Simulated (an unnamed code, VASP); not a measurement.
# SnTe3 in VASP and in the unnamed code

```
CELL_PARAMETERS angstrom
6.39661 0.00000 0.00000
0.00000 6.39661 0.00000
0.00000 0.00000 3.15544
ATOMIC_POSITIONS crystal
Sn 0.00000 0.00000 0.50498
Te 0.50000 0.00000 0.50455
Te 0.00000 0.50000 0.50455
Te 0.50000 0.50000 0.50452
```

Alike in both runs: functional PBE; k mesh 6 × 6 × 10; occupations gaussian, width 0.1 eV; no spin polarisation.

The unnamed code relaxed the structure, and its values are those at the end. VASP's run is a single point on that final structure, the one shown.

|  | VASP | unnamed code |
| --- | --- | --- |
| version | VASP 6.6.1 | unnamed code |
| potentials or method | VASP PAW PBE potentials, release 64 (Sn_d, Te) | scalar-relativistic, plane waves, PAW |
| plane-wave cutoff (eV) | 520 | 420 |
| valence electrons in the cell | 32 | 62 |

|  | VASP | unnamed code | unnamed code less VASP |
| --- | --- | --- | --- |
| gap on the k mesh at the Fermi level (eV) | none | none | - |
| pressure (GPa) | 0.0 | 0.0 | +0.04 |

A gap of «none» marks a metal or a gap that the smearing closes. The functional is the same, so the differences come from potentials, cutoffs and numerics. VASP's potentials hold 32 valence electrons a cell and the unnamed code's 62, so a difference there can come from the potentials and not from the codes.

Neither program's run includes spin-orbit coupling.

Time and hardware:

|  | VASP | unnamed code |
| --- | --- | --- |
| wall time | not given | 169 s |
| run on | 1 core | 1 thread |
| processor | Intel Xeon 8259CL | Intel Xeon 6975P-C (Granite Rapids) |
| launch command | `mpirun -np 1 vasp_std > vasp.out` | `dft run input.yaml --threads 1 --pin off --max-ram 2560MiB --backend cpu --events-out ev --progress --plain --runs-dir out` |

Each time is that of a single run on a shared host, so it is rough. The unnamed code's time covers its whole relaxation, of 10 steps. The unnamed code was a development build.
